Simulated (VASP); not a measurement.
# Te in VASP: a series of runs

Te is run at these levels: PBEsol; tasks: single point.

Program: VASP 6.6.1. These are calculated values, not measurements. Logs are shortened: lines on timing, memory, paths and dates and some standing lists are left out, and cuts for length are marked.

## 1. The cell of the first run

The structure is monoclinic, space group C2 (No. 5). Conventional cell: a = 7.326 Å, b = 4.484 Å, c = 5.669 Å, α = 90.00°, β = 92.82°, γ = 90.00°. Te (site symmetry 1) has 6 Te at 2.96 to 3.52 Å within 3.9 Å. Within 3.9 Å of Te (site symmetry 2) lie 6 Te at 2.99 to 3.29 Å.

## 2. Single point, PBEsol (strained and its atoms moved)

INCAR

```
  PREC = Accurate
  ENCUT = 520
  EDIFF = 1E-7
  ISMEAR = 0
  SIGMA = 0.1
  LREAL = F
  LASPH = T
  NELM = 80
  ALGO = Normal
  ISIF = 2
  LWAVE = F
  LCHARG = F
  GGA = PS
  NBANDS = 16
```

KPOINTS

```
regular mesh
0
Gamma
  12 12 8
```

POSCAR

```
Te
1.0
    3.6609451564     -2.2418642334      0.1187727983
    3.6609451564      2.2418642334      0.1187727983
    0.0954386632      0.0000000000      5.6678406786
Te
3
Direct
    0.7030881897      0.6959026126      0.6606525813
    0.3040973874      0.2969118103      0.3393474187
   -0.0071855771      0.0071855771      0.0000000000
```

Potentials or basis: VASP PAW PBE potentials, release 64 (Te).

Started as:

```sh
cat potpaw_PBE.64/Te/POTCAR > POTCAR
mpirun -np 1 vasp_std > vasp.out
```

OUTCAR:

```text
PREC = Accurate
   ENCUT = 520
   EDIFF = 1E-7
   ISMEAR = 0
   LREAL = F
   LASPH = T
   NELM = 80
   ISIF = 2
   GGA = PS

 ion  position               nearest neighbor table
   1  0.703  0.696  0.661-   2 2.96   2 2.96   3 2.99   3 3.22   3 3.29   2 3.52
   2  0.304  0.297  0.339-   1 2.96   1 2.96   3 2.99   3 3.22   3 3.29   1 3.52
   3  0.993  0.007  0.000-   1 2.99   2 2.99   1 3.22   2 3.22   2 3.29   1 3.29

  LATTYP: Found a base centered monoclinic cell.
 ALAT       =     7.3257426697
 B/A-ratio  =     0.6120510464
 C/A-ratio  =     0.7737978803
 COS(beta)  =    -0.0492489374

  Lattice vectors:

 A1 = (  -3.6609451564,   2.2418642334,  -0.1187727983)
 A2 = (  -3.6609451564,  -2.2418642334,  -0.1187727983)
 A3 = (   0.0954386632,   0.0000000000,   5.6678406786)

Analysis of symmetry for initial positions (statically):
=====================================================================
 Subroutine PRICEL returns:
 Original cell was already a primitive cell.

 Routine SETGRP: Setting up the symmetry group for a
 base centered monoclinic supercell.

 Subroutine GETGRP returns: Found  2 space group operations
 (whereof  2 operations were pure point group operations)
 out of a pool of  4 trial point group operations.

The static configuration has the point symmetry C_2 .

Analysis of symmetry for dynamics (positions and initial velocities):
=====================================================================
 Subroutine PRICEL returns:
 Original cell was already a primitive cell.

 Routine SETGRP: Setting up the symmetry group for a
 base centered monoclinic supercell.

 Subroutine GETGRP returns: Found  2 space group operations
 (whereof  2 operations were pure point group operations)
 out of a pool of  4 trial point group operations.

The dynamic configuration has the point symmetry C_2 .

 Subroutine INISYM returns: Found  2 space group operations
 (whereof  2 operations are pure point group operations),
 and found     1 'primitive' translations

----------------------------------------------------------------------------------------

                                     Primitive cell

  volume of cell :      92.9850

  direct lattice vectors                    reciprocal lattice vectors
     3.660945156 -2.241864233  0.118772798     0.136651405 -0.223028671 -0.002301022
     3.660945156  2.241864233  0.118772798     0.136651405  0.223028671 -0.002301022
[... 88 lines left out ...]
   LREAL  =      F    real-space projection
   EDIFFG = 0.1E-05   stopping-criterion for IOM
   NSW    =      0    number of steps for IOM
   IBRION =     -1    ionic relax: 0-MD 1-quasi-New 2-CG
   NFREE  =      0    steps in history (QN), initial steepest desc. (CG)
   ISIF   =      2    stress and relaxation
   ISYM   =      2    0-nonsym 1-usesym 2-fastsym
   POTIM  = 0.5000    time-step for ionic-motion
   TEBEG  =    0.0;   TEEND  =   0.0 temperature during run
   PSTRESS=    0.0 pullay stress
   NELECT =      18.0000    total number of electrons
   NUPDOWN=      -1.0000    fix difference up-down
   EMIN   =  10.00;   EMAX   =-10.00  energy-range for DOS
   EFERMI =   0.00;   METHOD = LEGACY
   ISMEAR =     0;   SIGMA  =   0.10  broadening in eV -4-tet -1-fermi 0-gaus
   EFERMI_NEDOS =   21; number of points for ismear=-14 and -15
   IALGO  =     38    algorithm
   IMIX   =      4    mixing-type and parameters
     AMIX     =   0.40;   BMIX     =  1.00
     AMIX_MAG =   1.60;   BMIX_MAG =  1.00
  volume/ion in A,a.u.               =      30.99       209.16
  Fermi-wavevector in a.u.,A,eV,Ry     =   0.947025  1.789618 12.202468  0.896856
  Thomas-Fermi vector in A             =   2.075079
   LORBIT       =      0    0 simple, 1 ext, 2 COOP (PROOUT), +10 PAW based schemes
   GGA     = PS    functional components
   LHFCALC =     F    Hartree Fock is set to
   AEXX    =    0.0000 exact exchange contribution
   IVDW    =     0    specifies the selected vdW correction
   LEPSILON=     F    determine dielectric tensor
   LRPA    =     F    only Hartree local field effects (RPA)
 non-spin polarized calculation
 Gauss-broadening in eV      SIGMA  =   0.10
  energy-cutoff  :      520.00
  volume of cell :       92.98
 maximum number of plane-waves:      2533
   NGX = 15   NGY = 15   NGZ = 21

 number of electron      17.9999999 magnetization

 Free energy of the ion-electron system (eV)
  ---------------------------------------------------
  ext. energy  EPLUGINS =         0.00000000
  ---------------------------------------------------
  free energy    TOTEN  =       -10.41458471 eV

  energy without entropy =      -10.40716540  energy(sigma->0) =      -10.41087506

 E-fermi :   7.0025     XC(G=0):  -9.6508

 val. band max:        7.0016912402   @ k =   0.4167   0.0000   0.3750
 cond. band min:       7.0102528611   @ k =  -0.0833   0.1667   0.1250
 fundamental gap:      0.0085616209
 Fermi energy:         7.0025365150

 k-point     1 :       0.0000    0.0000    0.0000
  band No.  band energies     occupation
      1      -7.1281      2.00000
      2      -3.5199      2.00000
      3      -3.3744      2.00000
      4       3.5209      2.00000
      5       4.1445      2.00000
      6       4.6438      2.00000
[... 433 lines left out ...]
      3      -3.4452      2.00000
      4       1.9462      2.00000
      5       2.4464      2.00000
      6       2.8621      2.00000
[... 8 lines left out ...]
     15      14.0383      0.00000
     16      15.7279      0.00000

 [... further k-points ...]

------------------------ aborting loop because EDIFF is reached ----------------------------------------

  FORCE on cell =-STRESS in cart. coord.  units (eV):
  Direction    XX          YY          ZZ          XY          YZ          ZX
  --------------------------------------------------------------------------------------
  -------------------------------------------------------------------------------------
  Total        0.6574391      1.0783821      1.4236777      0.0000000      0.0000000     -0.1953928
  in kB       11.3280008     18.5810567     24.5306705      0.0000000      0.0000000     -3.3667147
  external PRESSURE =      18.1465760 kB  Pullay stress =       0.0000000 kB

 VOLUME and BASIS-vectors are now :
 -----------------------------------------------------------------------------
  energy-cutoff  :      520.00
  volume of cell :       92.98
      direct lattice vectors                 reciprocal lattice vectors
     3.660945156 -2.241864233  0.118772798     0.136651405 -0.223028671 -0.002301022
     3.660945156  2.241864233  0.118772798     0.136651405  0.223028671 -0.002301022
     0.095438663  0.000000000  5.667840679    -0.005727215  0.000000000  0.176530473

 POSITION                                       TOTAL-FORCE (eV/Angst)
 -----------------------------------------------------------------------------------
      5.18468     -0.01611      3.91064        -0.568569      0.055426      0.204072
      2.23265     -0.01611      1.99475         0.568569      0.055426     -0.204072
      3.66095     -2.20965      0.11877         0.000000     -0.110852      0.000000
 -----------------------------------------------------------------------------------
    total drift:                               -0.000000     -0.000000     -0.000000

  FREE ENERGIE OF THE ION-ELECTRON SYSTEM (eV)
  ---------------------------------------------------
  free  energy   TOTEN  =       -10.4145847125 eV

  energy  without entropy=      -10.4071653986  energy(sigma->0) =      -10.41087506
```

OSZICAR:

```text
N       E                     dE             d eps       ncg     rms          rms(c)
DAV:   1     0.675687773639E+02    0.67569E+02   -0.65122E+03 10240   0.896E+02
DAV:   2    -0.635412360059E+01   -0.73923E+02   -0.70043E+02 13920   0.138E+02
DAV:   3    -0.103739431399E+02   -0.40198E+01   -0.39911E+01 12328   0.345E+01
DAV:   4    -0.104333154612E+02   -0.59372E-01   -0.59363E-01 15024   0.505E+00
DAV:   5    -0.104343539243E+02   -0.10385E-02   -0.10385E-02 13192   0.601E-01    0.149E+01
DAV:   6    -0.104185195139E+02    0.15834E-01   -0.17737E-02 13312   0.731E-01    0.915E+00
DAV:   7    -0.104149033606E+02    0.36162E-02   -0.22530E-02 13696   0.840E-01    0.278E-01
DAV:   8    -0.104146966932E+02    0.20667E-03   -0.23473E-03 12576   0.271E-01    0.131E-01
DAV:   9    -0.104145836049E+02    0.11309E-03   -0.27247E-04 14208   0.930E-02    0.532E-02
DAV:  10    -0.104145849638E+02   -0.13589E-05   -0.67416E-05 13296   0.421E-02    0.139E-02
DAV:  11    -0.104145846799E+02    0.28393E-06   -0.58893E-06 13016   0.135E-02    0.520E-03
DAV:  12    -0.104145847125E+02   -0.32592E-07   -0.33822E-07 13944   0.355E-03
   1 F= -.10414585E+02 E0= -.10410875E+02  d E =-.741931E-02
```

stdout:

```text
POSCAR found type information on POSCAR Te
 POSCAR found :  1 types and       3 ions
 scaLAPACK will be used
 -----------------------------------------------------------------------------
|                                                                             |
|                                                                             |
|     You enforced a specific xc type in the INCAR file but a different       |
|     I HOPE YOU KNOW WHAT YOU ARE DOING!                                     |
|                                                                             |
 -----------------------------------------------------------------------------

 LDA part: xc-table for (Slater+PW92), standard interpolation
 POSCAR, INCAR and KPOINTS ok, starting setup
 FFT: planning ... GRIDC
 FFT: planning ... GRID_SOFT
 FFT: planning ... GRID
 WAVECAR not read
 entering main loop
```

It took 2 min on 1 thread of Intel Xeon 6975P-C (Granite Rapids), shared host; peak memory 0.48 GiB.

Results:

```
Free energy            : -10.4146 eV
Pressure               : 1.8 GPa
Largest force          : 0.607 eV/Å
Band gap on the k mesh : zero (bands 9 and 10 overlap by 0.74 eV)
```

Forces on the atoms (eV/Å):
```
Te  -0.569  0.055  0.204
Te   0.569  0.055 -0.204
Te   0.000 -0.111  0.000
```

Stress tensor (GPa, compression positive):
```
 1.13  0.00 -0.34
 0.00  1.86  0.00
-0.34  0.00  2.45
```

Levels at points of the mesh, in eV from the Fermi level:
```csv
k point,band 5,band 6,band 7,band 8,band 9,band 10,band 11,band 12,band 13,band 14
"(0.00, 0.00, 0.00)",-2.86,-2.36,-2.28,-1.94,-1.39,0.79,1.27,1.57,4.49,5.29
"(0.50, 0.00, 0.00)",-4.56,-4.32,-3.87,-0.93,-0.20,0.37,0.66,2.52,4.10,7.18
"(0.50, 0.50, 0.00)",-4.90,-4.22,-4.21,-0.78,-0.70,-0.15,-0.01,2.15,4.07,7.60
"(0.00, 0.00, 0.50)",-3.49,-2.45,-1.41,-1.16,-0.77,-0.48,-0.20,0.56,3.71,4.17
"(0.50, 0.00, 0.50)",-3.85,-3.60,-2.80,-2.50,0.23,0.78,1.96,3.01,4.15,4.90
"(0.50, 0.50, 0.50)",-4.11,-3.69,-3.34,-3.11,-0.07,0.42,2.38,2.77,4.56,5.28
```

Caveat: the cell differs from its parent crystal (strained and its atoms moved); the PAW data sets were made with another functional, which shifts forces and pressure a little; spin-orbit coupling is left out, which moves the levels of the heavy elements.

## 3. Single point, PBEsol (strained and its atoms moved)

INCAR

```
PREC = Accurate ; ENCUT = 520
EDIFF = 1E-6 ; ISMEAR = 0
SIGMA = 0.1 ; LREAL = F
LASPH = T ; NELM = 60
ALGO = Normal ; ISIF = 2
LWAVE = F ; LCHARG = T
GGA = PS ; LELF = T
LVHAR = T ; NBANDS = 16
```

KPOINTS

```
Automatic mesh
0
Gamma
  12 12 8
```

POSCAR

```
Te
1.0
    3.8267839205     -2.1379986376     -0.0382028943
    3.8267839205      2.1379986376     -0.0382028943
   -0.1542120683      0.0000000000      5.9381292116
Te
3
Direct
    0.6573640328      0.6573640328      0.6318036645
    0.3426359672      0.3426359672      0.3681963355
    0.0000000000      0.0000000000      0.0000000000
```

Potentials or basis: VASP PAW PBE potentials, release 64 (Te).

Started as:

```sh
cat potpaw_PBE.64/Te/POTCAR > POTCAR
mpirun -np 1 vasp_std > vasp.out
```

It took 2.7 min on 1 thread of Intel Xeon 6975P-C (Granite Rapids), shared host; peak memory 0.52 GiB.

Results (log left out):

```yaml
Free_energy: -10.2300 eV
Pressure: -0.4 GPa
Largest_force: 1.435 eV/Å
Band_gap_on_the_k_mesh: zero (bands 9 and 10 overlap by 0.53 eV)
```

Forces on the atoms (eV/Å):
```
Te   0.073  0.000  1.433
Te  -0.073  0.000 -1.433
Te   0.000  0.000  0.000
```

Stress tensor (GPa, compression positive):
```
 0.54  0.00  1.74
 0.00 -0.94  0.00
 1.74  0.00 -0.91
```

Levels at points of the mesh, in eV from the Fermi level:
```
           k point  band 7  band 8  band 9  band 10  band 11  band 12
(0.00, 0.00, 0.00)   -1.60   -1.59   -1.38     0.97     1.33     1.57
(0.50, 0.00, 0.00)   -3.46   -0.66   -0.46     0.03     0.76     2.70
(0.50, 0.50, 0.00)   -3.24   -0.22    0.18     0.20     0.54     2.56
(0.00, 0.00, 0.50)   -0.93   -0.67   -0.48    -0.36     0.02     0.29
(0.50, 0.00, 0.50)   -3.08   -2.06   -0.28     0.71     1.93     2.86
(0.50, 0.50, 0.50)   -2.83   -1.94   -0.17     1.29     2.50     2.54
```

Caveat: the cell differs from its parent crystal (strained and its atoms moved); the PAW data sets were made with another functional, which shifts forces and pressure a little; spin-orbit coupling is left out, which moves the levels of the heavy elements.
